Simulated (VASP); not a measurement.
Crystal: FePt.

```
Fe Pt
1.0
     2.72350    0.00000    0.00000
     0.00000    2.72350    0.00000
     0.00000    0.00000    3.72000
Fe Pt
1 1
Direct
  0.00000 0.00000 0.00000
  0.50000 0.50000 0.50000
```

Base run:

* Program: VASP 6.6.1
* Functional: PBE
* Potentials or basis: VASP PAW PBE potentials, release 64 (Fe, Pt)
* Cutoff: 520 eV
* k mesh: 10 × 10 × 7
* Occupations: fermi-dirac, width 0.05 eV
* Spin: collinear spin, ferromagnetic start
* Starting moments: [0.81, -0.01] μB
* Fixed moment: 0.7 μB

Its results: pressure -11.9 GPa; site moments Fe +0.73; Pt -0.03 μB.

Task: The run is repeated on the same cell with these changes: fixed moment from 0.7 μB to 1.4 μB; moments at the start from [0.81, -0.01] to [1.61, 0.0]. What comes out?

Result: Pressure -8.7 GPa; site moments Fe +1.45; Pt -0.05 μB.

Caveats: the total moment is fixed, so each spin has its own Fermi level and the state may be an excited one; the cell stands under tension (at least some runs); the stress differs along the axes, from -11 to -5 GPa (at least some runs).

Of two timed runs behind this (PBE single point; inputs of 2 atoms), the shorter took 63 s of wall time and the longer 64 s, on one MPI rank of Intel Xeon 8481C. Launch command: `mpirun -np 1 vasp_std > vasp.out`. The hosts were shared with other jobs, which can slow a run.
